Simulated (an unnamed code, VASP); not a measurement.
# C: VASP beside the unnamed code

File INCAR:

```
  ALGO = Normal
  EDIFF = 1E-6
  ENCUT = 520
  GGA = PE
  ISIF = 2
  ISMEAR = 0
  LASPH = T
  LCHARG = F
  LREAL = F
  LWAVE = F
  NBANDS = 16
  NELM = 80
  PREC = Accurate
  SIGMA = 0.1
```

File KPOINTS:

```
k-points
0
Gamma
  21 21 6
```

The input POSCAR:

```
C
1.0
    2.3859447509      0.0000000000      0.0000000000
   -1.1929723754      2.0662887663      0.0000000000
    0.0000000000      0.0000000000      6.6607863000
C
4
Direct
    0.0000000000      0.0000000000     -0.0220913108
    0.0000000000      0.0000000000      0.4779086892
    0.3333333333      0.6666666667      0.0270913108
    0.6666666667      0.3333333333      0.5270913108
```

Input for the unnamed code:

```yaml
crystal:
  lattice:
    - [2.3859447509, 0.0, 0.0]
    - [-1.1929723754, 2.0662887663, 0.0]
    - [0.0, 0.0, 6.6607863]
  atoms:
    - { symbol: C, position: [0.0, 0.0, -0.0220913108] }
    - { symbol: C, position: [0.0, 0.0, 0.4779086892] }
    - { symbol: C, position: [0.3333333333, 0.6666666667, 0.0270913108] }
    - { symbol: C, position: [0.6666666667, 0.3333333333, 0.5270913108] }
basis:
  ecutwfc: 420
kpoints:
  mp_grid: { grid: [21, 21, 6] }
hamiltonian:
  xc: pbe
scf:
  occupations: { method: gaussian, width: 0.1 }
output:
  forces: true
  stress: true
  eigenvalues: true
```

Alike in both runs: task single point; functional PBE; k mesh 21 × 21 × 6; occupations gaussian, width 0.1 eV; no spin polarisation.

|  | VASP | unnamed code |
| --- | --- | --- |
| version | VASP 6.6.1 | unnamed code |
| potentials or method | VASP PAW PBE potentials, release 64 (C) | scalar-relativistic, plane waves, PAW |
| plane-wave cutoff (eV) | 520 | 420 |
| valence electrons in the cell | 16 | 16 |

```csv
,VASP,unnamed code,unnamed code less VASP
gap on the k mesh at the Fermi level (eV),none,none,-
pressure (GPa),24.1,23.5,-0.59
"traceless stress, the component that is largest in VASP (GPa)",-38.15,-37.56,+0.586
rms of the force components (eV/Å),3.172,3.187,+0.0145
```

Atom by atom the forces differ by 0.015 eV/Å (rms over components). A gap of «none» marks a metal or a gap that the smearing closes.

Time and hardware:

|  | VASP | unnamed code |
| --- | --- | --- |
| wall time | not given | 7.8 s |
| run on | 1 core | 1 thread |
| processor | Intel Xeon 8259CL | not recorded |
| launch command | `mpirun -np 1 vasp_std > vasp.out` | `dft run input.yaml --threads 1 --pin off --max-ram 1331MiB --backend cpu --events-out ev --progress --plain --runs-dir out` |

Each run was timed once on a shared host, so it is rough. A run may also have computed things that aren't shown. The unnamed code was a development build.
